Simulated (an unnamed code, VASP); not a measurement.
**One calculation of Li4Ge2Mo, two programs**

The input INCAR:

```
SYSTEM = Li4Ge2Mo
ALGO = Normal
EDIFF = 1E-6
ENCUT = 520
GGA = PE
ISIF = 2
ISMEAR = -1
LASPH = .True.
LCHARG = .True.
LELF = .True.
LREAL = .False.
LVHAR = .True.
LWAVE = .False.
NBANDS = 36
NELM = 80
PREC = Accurate
SIGMA = 0.1
```

File KPOINTS:

```
k-points
0
Gamma
  8 8 8
  0 0 0
```

Contents of POSCAR:

```
Li4Ge2Mo
1.0
    4.6282690000      0.0000000000      0.0000000000
   -2.3141350000      4.0082060000      0.0000000000
   -2.3141350000      1.3360690000      6.3365360000
Ge Mo Li
2 1 4
Direct
    0.4069500000      0.5930500000      0.2208500000
    0.2664500000      0.7335500000      0.7993500000
    0.1244000000      0.8756000000      0.3732000000
    0.8360000000      0.1640000000      0.5080000000
    0.7006000000      0.2994000000      0.1018000000
    0.9967000000      0.0033000000      0.9901000000
    0.5410000000      0.4590000000      0.6230000000
```

Input for the unnamed code:

```yaml
crystal:
  lattice:
    - [4.628269, 0.0, 0.0]
    - [-2.314135, 4.008206, 0.0]
    - [-2.314135, 1.336069, 6.336536]
  atoms:
    - { symbol: Ge, position: [0.40695, 0.59305, 0.22085] }
    - { symbol: Ge, position: [0.26645, 0.73355, 0.79935] }
    - { symbol: Mo, position: [0.1244, 0.8756, 0.3732] }
    - { symbol: Li, position: [0.836, 0.164, 0.508] }
    - { symbol: Li, position: [0.7006, 0.2994, 0.1018] }
    - { symbol: Li, position: [0.9967, 0.0033, 0.9901] }
    - { symbol: Li, position: [0.541, 0.459, 0.623] }
  symmetry: { tolerance: 0.0003 }
kpoints:
  mp_grid: { grid: [8, 8, 8], shift: [0, 0, 0] }
  band_path:
    path:
      - [0.0, 0.0, 0.0]
      - [0.0, 0.0, -0.5]
      - [-0.30369446, -0.30369446, -0.5]
      - [-0.30369446, -0.39261108, -0.19630554]
      - [-0.5, 0.0, 0.0]
      - [0.0, 0.0, 0.0]
      - [-0.34815277, -0.34815277, 0.0]
      - [-0.30369446, -0.34815277, -0.34815277]
      - [0.0, -0.5, -0.5]
      - [0.0, 0.0, 0.0]
    npoints: 6
magnetization:
  spin_polarized: false
scf:
  occupations: { method: fermi_dirac }
  lower_state_search: "off"
  max_iter: 200
hamiltonian:
  pseudopotentials: { kind: paw }
  xc: pbe
basis:
  ecutwfc: 420
  fft_grid_basis: typed
output:
  forces: true
  stress: true
  eigenvalues: true
  bader: true
  populations: true
  elf: true
  write_potential: true
  volumetric_format: npy
  dos:
    e_range: [-12, 8]
    de: 0.05
    projected: { site_lists: { Ge: [Ge], Li: [Li], Mo: [Mo] } }
checkpoint:
  read: saved_state
```

Alike in both runs: task single point; functional PBE; k mesh 8 × 8 × 8; no spin polarisation.

|  | VASP | unnamed code |
| --- | --- | --- |
| version | VASP 6.6.1 | unnamed code |
| potentials or method | VASP PAW PBE potentials, release 64 (Ge_d, Mo_sv, Li_sv) | PAW plane waves |
| plane-wave cutoff (eV) | 520 | 420 |
| occupations | fermi-dirac, width 0.1 eV | fermi-dirac |
| valence electrons in the cell | 54 | 54 |

|  | VASP | unnamed code | unnamed code less VASP |
| --- | --- | --- | --- |
| rms of the force components (eV/Å) | 0.557 | 0.556 | -0.0011 |

Atom by atom the forces differ by 0.003 eV/Å (rms over components). The unnamed code's warnings: structure snapped to symmetry.

Noted on VASP's run: the cutoff is under 1.25 times that of the potentials, so the pressure is a little rough.
